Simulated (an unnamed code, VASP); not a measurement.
**One calculation of GaS, two programs**

```xyz
8
Lattice="3.5850 0.0000 0.0000 -1.7925 3.1047 0.0000 0.0000 0.0000 15.5000" Properties=species:S:1:pos:R:3 pbc="T T T"
Ga    0.0000    2.0698    2.6350
Ga    1.7925    1.0349   10.3850
Ga    0.0000    2.0698    5.1150
Ga    1.7925    1.0349   12.8650
S     0.0000    2.0698    9.3000
S     1.7925    1.0349    1.5500
S     0.0000    2.0698   13.9500
S     1.7925    1.0349    6.2000
```

Alike in both runs: task relaxation of cell and atoms; functional PBEsol; k mesh 12 × 12 × 2; occupations fermi-dirac, width 0.02 eV; no spin polarisation.

|  | VASP | unnamed code |
| --- | --- | --- |
| version | VASP 6.6.1 | unnamed code |
| potentials or method | VASP PAW PBE potentials, release 64 (Ga_d, S) | PAW plane waves |
| plane-wave cutoff (eV) | 500 | 420 |
| valence electrons in the cell | 76 | 76 |

|  | VASP | unnamed code | unnamed code less VASP |
| --- | --- | --- | --- |
| gap on the k mesh at the Fermi level, each at its own relaxed structure (eV) | 1.70 | 1.73 | +0.037 |
| relaxed volume (Å³/atom) | 21.89 | 22.09 | +0.199 |
| relaxed length of the cell vector where the two differ most in proportion (Å) | 15.894 | 16.020 | +0.1265 |

VASP's potentials were made for PBE, not for PBEsol, and the unnamed code warns of the same on its side.

Cost of the runs:

- unnamed code: 50 s of wall time on 2 threads of an Intel Xeon Platinum 8375C (Ice Lake), started by `dft run input.yaml --threads 2 --pin off --max-ram 5632MiB --backend cpu --events-out ev --progress --plain --runs-dir out`.

Each time is that of a single run on a host shared with other jobs, which can slow it. The unnamed code's time covers its whole relaxation, of 6 steps. The unnamed code was a development build. These times show the scale of the cost.
